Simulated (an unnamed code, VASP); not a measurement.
Two plane-wave programs on Na

INCAR

```
  PREC = Accurate
  ENCUT = 500
  EDIFF = 1E-7
  ISMEAR = 0
  SIGMA = 0.1
  LREAL = False
  LASPH = True
  NELM = 120
  ALGO = Normal
  ISIF = 3
  LWAVE = False
  LCHARG = False
  GGA = PE
  IVDW = 12
  IBRION = 2
  NSW = 100
  EDIFFG = -0.002
  GGA_COMPAT = False
  NELMIN = 4
```

Contents of KPOINTS:

```
regular mesh
0
Gamma
  14 14 14
```

POSCAR

```
Na
1.0
   -2.1175000000      2.1175000000      2.1175000000
    2.1175000000     -2.1175000000      2.1175000000
    2.1175000000      2.1175000000     -2.1175000000
Na
1
Direct
    0.0000000000      0.0000000000      0.0000000000
```

Input for the unnamed code:

```yaml
crystal:
  lattice:
    - [-2.1175, 2.1175, 2.1175]
    - [2.1175, -2.1175, 2.1175]
    - [2.1175, 2.1175, -2.1175]
  atoms:
    - { symbol: Na, position: [0.0, 0.0, 0.0] }
basis:
  ecutwfc: 420
kpoints:
  mp_grid: { grid: [14, 14, 14] }
hamiltonian:
  xc: pbe
  dispersion: d3bj
  pseudopotentials: { kind: paw, paw: { folder: soft_1 } }
scf:
  occupations: { method: gaussian, width: 0.1 }
output:
  forces: true
  stress: true
  eigenvalues: true
relax:
  adjacent_minimum: "off"
  f_tol: 0.002
  max_steps: 80
  cell: { stress_tol: 0.02 }
```

Alike in both runs: task relaxation of cell and atoms; functional PBE; dispersion D3(BJ); k mesh 14 × 14 × 14; occupations gaussian, width 0.1 eV; no spin polarisation.

|  | VASP | unnamed code |
| --- | --- | --- |
| version | VASP 6.6.1 | unnamed code |
| potentials or method | VASP PAW PBE potentials, release 64 (Na_pv) | scalar-relativistic, plane waves, PAW |
| plane-wave cutoff (eV) | 500 | 420 |
| valence electrons in the cell | 7 | 9 |

```tsv
	VASP	unnamed code	unnamed code less VASP
gap on the k mesh at the Fermi level, each at its own relaxed structure (eV)	none	none	-
relaxed volume (Å³/atom)	33.93	33.93	+0.005
relaxed length of the cell vector where the two differ most in proportion (Å)	3.532	3.533	+0.0002
```

A gap of «none» marks a metal or a gap that the smearing closes. VASP's potentials hold 7 valence electrons a cell and the unnamed code's 9, so a difference there can come from the potentials and not from the codes.

Cost of the runs:

|  | unnamed code | VASP |
| --- | --- | --- |
| wall time | 7.4 s | not given |
| run on | 2 threads | 1 core |
| processor | Intel Xeon Platinum 8259CL (Skylake/Cascade Lake) | Intel Xeon 8259CL |
| launch command | `dft run input.yaml --threads 2 --pin off --max-ram 5120MiB --backend cpu --events-out ev --progress --plain --runs-dir out` | `mpirun -np 1 vasp_std > vasp.out` |

Each run was timed once on a host shared with other jobs, which can slow it. The unnamed code's time covers its whole relaxation, of 5 steps. The unnamed code was a development build. These times show the scale of the cost.
